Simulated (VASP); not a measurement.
# Cu in VASP: single point with PBE

Aim: the single point of Cu with PBE.

Program: VASP 6.6.1. These are calculated values, not measurements. Logs are shortened: lines on timing, memory, paths and dates and some standing lists are left out, and cuts for length are marked.

## (1) The cell of the first run

The cell holds a sublattice, 4 atoms: a = 5.076 Å, b = 5.076 Å, c = 5.076 Å, α = 60.00°, β = 60.00°, γ = 60.00°.

## (2) Single point, PBE, collinear spin

Input file INCAR:

```
SYSTEM = Cu
  ALGO = Normal
  EDIFF = 1E-6
  ENCUT = 520
  GGA = PE
  GGA_COMPAT = .False.
  ISIF = 2
  ISMEAR = 0
  ISPIN = 2
  LASPH = .True.
  LCHARG = .True.
  LELF = .True.
  LMAXMIX = 4
  LORBIT = 11
  LREAL = .False.
  LVHAR = .True.
  LWAVE = .False.
  MAGMOM = 1 1 1 1
  NBANDS = 34
  NELM = 200
  PREC = Accurate
  SIGMA = 0.1
```

Input file KPOINTS:

```
k-points
0
Gamma
  8 8 8
  0 0 0
```

Input file POSCAR:

```
Cu
1.0
    0.0000000000      3.5889603100      3.5889603100
    3.5889603100      0.0000000000      3.5889603100
    3.5889603100      3.5889603100      0.0000000000
Cu
4
Direct
    0.3753349600      0.3753349600      0.3753349600
    0.8739951300      0.3753349600      0.3753349600
    0.3753349600      0.3753349600      0.8739951300
    0.3753349600      0.8739951300      0.3753349600
```

Potentials or basis: VASP PAW PBE potentials, release 64 (Cu).

Run with:

```
$ cat potpaw_PBE.64/Cu/POTCAR > POTCAR
$ mpirun -np 1 vasp_std > vasp.out
```

OUTCAR:

```text
SYSTEM = Cu
   EDIFF = 1E-6
   ENCUT = 520
   GGA = PE
   ISIF = 2
   ISMEAR = 0
   ISPIN = 2
   LASPH = .True.
   LORBIT = 11
   LREAL = .False.
   NELM = 200
   PREC = Accurate

 ion  position               nearest neighbor table
   1  0.375  0.375  0.375-   2 2.53   3 2.53   4 2.53   3 2.54   4 2.54   2 2.54
   2  0.874  0.375  0.375-   1 2.53   3 2.53   4 2.53   1 2.54   3 2.54   4 2.54
   3  0.375  0.375  0.874-   1 2.53   2 2.53   4 2.53   1 2.54   4 2.54   2 2.54
   4  0.375  0.874  0.375-   1 2.53   2 2.53   3 2.53   3 2.54   1 2.54   2 2.54

  LATTYP: Found a face centered cubic cell.
 ALAT       =     7.1779206200

  Lattice vectors:

 A1 = (   0.0000000000,   3.5889603100,   3.5889603100)
 A2 = (   3.5889603100,   0.0000000000,   3.5889603100)
 A3 = (   3.5889603100,   3.5889603100,   0.0000000000)

Analysis of symmetry for initial positions (statically):
=====================================================================
 Subroutine PRICEL returns:
 Original cell was already a primitive cell.

 Routine SETGRP: Setting up the symmetry group for a
 face centered cubic supercell.

 Subroutine GETGRP returns: Found 24 space group operations
 (whereof 24 operations were pure point group operations)
 out of a pool of 48 trial point group operations.

The static configuration has the point symmetry T_d .

Analysis of symmetry for dynamics (positions and initial velocities):
=====================================================================
 Subroutine PRICEL returns:
 Original cell was already a primitive cell.

 Routine SETGRP: Setting up the symmetry group for a
 face centered cubic supercell.

 Subroutine GETGRP returns: Found 24 space group operations
 (whereof 24 operations were pure point group operations)
 out of a pool of 48 trial point group operations.

The dynamic configuration has the point symmetry T_d .

Analysis of structural, dynamic, and magnetic symmetry:
=====================================================================
 Subroutine PRICEL returns:
 Original cell was already a primitive cell.

 Routine SETGRP: Setting up the symmetry group for a
 face centered cubic supercell.

 Subroutine GETGRP returns: Found 24 space group operations
 (whereof 24 operations were pure point group operations)
 out of a pool of 48 trial point group operations.

The overall configuration has the point symmetry T_d .

 Subroutine INISYM returns: Found 24 space group operations
 (whereof 24 operations are pure point group operations),
 and found     1 'primitive' translations

----------------------------------------------------------------------------------------

                                     Primitive cell

  volume of cell :      92.4562

  direct lattice vectors                    reciprocal lattice vectors
     0.000000000  3.588960310  3.588960310    -0.139316113  0.139316113  0.139316113
     3.588960310  0.000000000  3.588960310     0.139316113 -0.139316113  0.139316113
     3.588960310  3.588960310  0.000000000     0.139316113  0.139316113 -0.139316113

  length of vectors
     5.075556345  5.075556345  5.075556345     0.241302586  0.241302586  0.241302586

  position of ions in fractional coordinates (direct lattice)
     0.375334960  0.375334960  0.375334960
     0.873995130  0.375334960  0.375334960
     0.375334960  0.375334960  0.873995130
     0.375334960  0.873995130  0.375334960

  ion indices of the primitive-cell ions
   primitive index   ion index
                 1           1
                 2           2
                 3           3
                 4           4

----------------------------------------------------------------------------------------

 KPOINTS: k-points

Automatic generation of k-mesh.
 Grid dimensions read from file:
 generate k-points for:    8    8    8

 Generating k-lattice:

  Cartesian coordinates                     Fractional coordinates (reciprocal lattice)
    -0.017414514  0.017414514  0.017414514     0.125000000  0.000000000  0.000000000
     0.017414514 -0.017414514  0.017414514     0.000000000  0.125000000  0.000000000
     0.017414514  0.017414514 -0.017414514     0.000000000  0.000000000  0.125000000

  Length of vectors
     0.030162823  0.030162823  0.030162823

  Shift w.r.t. Gamma in fractional coordinates (k-lattice)
     0.000000000  0.000000000  0.000000000

 Subroutine IBZKPT returns following result:
 ===========================================

 Found     29 irreducible k-points:

 Following reciprocal coordinates:
            Coordinates               Weight
  0.000000  0.000000  0.000000      1.000000
  0.125000  0.000000  0.000000      8.000000
  0.250000  0.000000  0.000000      8.000000
  0.375000  0.000000  0.000000      8.000000
  0.500000  0.000000  0.000000      4.000000
  0.125000  0.125000  0.000000      6.000000
[... 16 lines left out ...]
  0.500000  0.250000  0.125000     48.000000
 -0.375000  0.250000  0.125000     24.000000
 [... further k-points ...]
   k-points           NKPTS =     29   k-points in BZ     NKDIM =     29   number of bands    NBANDS=     34
   number of dos      NEDOS =    301   number of ions     NIONS =      4
   total plane-waves  NPLWV =  64000
   dimension x,y,z NGX =    40 NGY =   40 NGZ =   40
   dimension x,y,z NGXF=    80 NGYF=   80 NGZF=   80
   ions per type =               4
   NGX,Y,Z   is equivalent  to a cutoff of  13.10, 13.10, 13.10 a.u.
   NGXF,Y,Z  is equivalent  to a cutoff of  26.20, 26.20, 26.20 a.u.
 SYSTEM =  Cu
   PREC   = accura    normal or accurate (medium, high low for compatibility)
   ISTART =      0    job   : 0-new  1-cont  2-samecut
   ICHARG =      2    charge: 1-file 2-atom 10-const
   ISPIN  =      2    spin polarized calculation?
   LNONCOLLINEAR =      F non collinear calculations
   LSORBIT =      F    spin-orbit coupling
   LASPH  =      T    aspherical Exc in radial PAW
   ENCUT  =  520.0 eV  38.22 Ry    6.18 a.u.   9.44  9.44  9.44*2*pi/ulx,y,z
   NELM   =    200;   NELMIN=  2; NELMDL= -5     # of ELM steps
   EDIFF  = 0.1E-05   stopping-criterion for ELM
   LREAL  =      F    real-space projection
   EDIFFG = 0.1E-04   stopping-criterion for IOM
   NSW    =      0    number of steps for IOM
   IBRION =     -1    ionic relax: 0-MD 1-quasi-New 2-CG
   NFREE  =      0    steps in history (QN), initial steepest desc. (CG)
   ISIF   =      2    stress and relaxation
   ISYM   =      2    0-nonsym 1-usesym 2-fastsym
   POTIM  = 0.5000    time-step for ionic-motion
   TEBEG  =    0.0;   TEEND  =   0.0 temperature during run
   PSTRESS=    0.0 pullay stress
   NELECT =      44.0000    total number of electrons
   NUPDOWN=      -1.0000    fix difference up-down
   EMIN   =  10.00;   EMAX   =-10.00  energy-range for DOS
   EFERMI =   0.00;   METHOD = LEGACY
   ISMEAR =     0;   SIGMA  =   0.10  broadening in eV -4-tet -1-fermi 0-gaus
   EFERMI_NEDOS =   21; number of points for ismear=-14 and -15
   IALGO  =     38    algorithm
   IMIX   =      4    mixing-type and parameters
     AMIX     =   0.40;   BMIX     =  1.00
     AMIX_MAG =   1.60;   BMIX_MAG =  1.00
  volume/ion in A,a.u.               =      23.11       155.98
  Fermi-wavevector in a.u.,A,eV,Ry     =   1.278146  2.415345 22.227249  1.633657
  Thomas-Fermi vector in A             =   2.410705
   LORBIT       =     11    0 simple, 1 ext, 2 COOP (PROOUT), +10 PAW based schemes
   GGA     = PE    functional components
   LHFCALC =     F    Hartree Fock is set to
   AEXX    =    0.0000 exact exchange contribution
   IVDW    =     0    specifies the selected vdW correction
   LEPSILON=     F    determine dielectric tensor
   LRPA    =     F    only Hartree local field effects (RPA)
 spin polarized calculation
 Gauss-broadening in eV      SIGMA  =   0.10
  energy-cutoff  :      520.00
  volume of cell :       92.46
 maximum number of plane-waves:      2533
 NGX is ok and might be reduce to    40
   NGX = 19   NGY = 19   NGZ = 19

 number of electron      44.0000036 magnetization      -0.0005212

 number of electron      44.0000036 magnetization       0.0000195

 Free energy of the ion-electron system (eV)
  ---------------------------------------------------
  ext. energy  EPLUGINS =         0.00000000
  ---------------------------------------------------
  free energy    TOTEN  =       -11.95917909 eV

  energy without entropy =      -11.95188821  energy(sigma->0) =      -11.95553365

 E-fermi :   1.6114     XC(G=0):  -8.7233

 val. band max:        1.5981823784   @ k =  -0.3750   0.3750   0.0000
 cond. band min:       1.6759857842   @ k =  -0.1250   0.1250   0.0000
 fundamental gap:      0.0778034058
 Fermi energy:         1.6114200467

 spin component 1

 k-point     1 :       0.0000    0.0000    0.0000
  band No.  band energies     occupation
      1      -4.5814      1.00000
      2      -1.7110      1.00000
      3      -1.6319      1.00000
      4      -1.6319      1.00000
      5      -1.6319      1.00000
      6      -1.1079      1.00000
[... 877 lines left out ...]
     33      14.5879      0.00000
     34      14.7485      0.00000

 [... further k-points ...]

 spin component 2

 k-point     1 :       0.0000    0.0000    0.0000
  band No.  band energies     occupation
      1      -4.5814      1.00000
      2      -1.7109      1.00000
      3      -1.6318      1.00000
      4      -1.6318      1.00000
      5      -1.6318      1.00000
      6      -1.1079      1.00000
[... 877 lines left out ...]
     33      14.5879      0.00000
     34      14.7485      0.00000

 [... further k-points ...]

------------------------ aborting loop because EDIFF is reached ----------------------------------------

  FORCE on cell =-STRESS in cart. coord.  units (eV):
  Direction    XX          YY          ZZ          XY          YZ          ZX
  --------------------------------------------------------------------------------------
  -------------------------------------------------------------------------------------
  Total       -3.3345560     -3.3345560     -3.3345560      0.0000000     -0.0000000     -0.0000000
  in kB      -57.7846700    -57.7846700    -57.7846700      0.0000000     -0.0000000     -0.0000000
  external PRESSURE =     -57.7846700 kB  Pullay stress =       0.0000000 kB

 VOLUME and BASIS-vectors are now :
 -----------------------------------------------------------------------------
  energy-cutoff  :      520.00
  volume of cell :       92.46
      direct lattice vectors                 reciprocal lattice vectors
     0.000000000  3.588960310  3.588960310    -0.139316113  0.139316113  0.139316113
     3.588960310  0.000000000  3.588960310     0.139316113 -0.139316113  0.139316113
     3.588960310  3.588960310  0.000000000     0.139316113  0.139316113 -0.139316113

 POSITION                                       TOTAL-FORCE (eV/Angst)
 -----------------------------------------------------------------------------------
      2.69412      2.69412      2.69412        -0.033129     -0.033129     -0.033129
      2.69412      4.48380      4.48380        -0.033129      0.033129      0.033129
      4.48380      4.48380      2.69412         0.033129      0.033129     -0.033129
      4.48380      2.69412      4.48380         0.033129     -0.033129      0.033129
 -----------------------------------------------------------------------------------
    total drift:                               -0.000016     -0.000016     -0.000016

  FREE ENERGIE OF THE ION-ELECTRON SYSTEM (eV)
  ---------------------------------------------------
  free  energy   TOTEN  =       -11.9591790896 eV

  energy  without entropy=      -11.9518882088  energy(sigma->0) =      -11.95553365

 total charge

# of ion       s       p       d       tot
------------------------------------------
    1        0.454   0.208   9.209   9.871
    2        0.454   0.208   9.209   9.871
    3        0.454   0.208   9.209   9.871
    4        0.454   0.208   9.209   9.871
--------------------------------------------------
tot          1.816   0.831  36.836  39.482

 magnetization (x)

# of ion       s       p       d       tot
------------------------------------------
    1       -0.000   0.000   0.000   0.000
    2       -0.000   0.000   0.000   0.000
    3       -0.000   0.000   0.000   0.000
    4       -0.000   0.000   0.000   0.000
--------------------------------------------------
tot         -0.000   0.000   0.000   0.000
```

Wall time 5.4 min (1 thread of Oxide Virtual Turin-like, shared host); peak memory 0.31 GiB.

What came out:

```
Free energy                                           : -11.9592 eV
Pressure                                              : -5.8 GPa
Largest force                                         : 0.057 eV/Å
Band gap on the k mesh                                : zero (filled and empty bands overlap)
Net moment                                            : 0.00 μB per cell
Valence electrons inside the program's atomic spheres : Cu 9.87
```

Forces in eV/Å, atoms in the order of the input:
```
Cu  -0.033 -0.033 -0.033
Cu  -0.033  0.033  0.033
Cu   0.033  0.033 -0.033
Cu   0.033 -0.033  0.033
```

The gap in the log of VASP goes by the Fermi energy; the results here count the filled bands.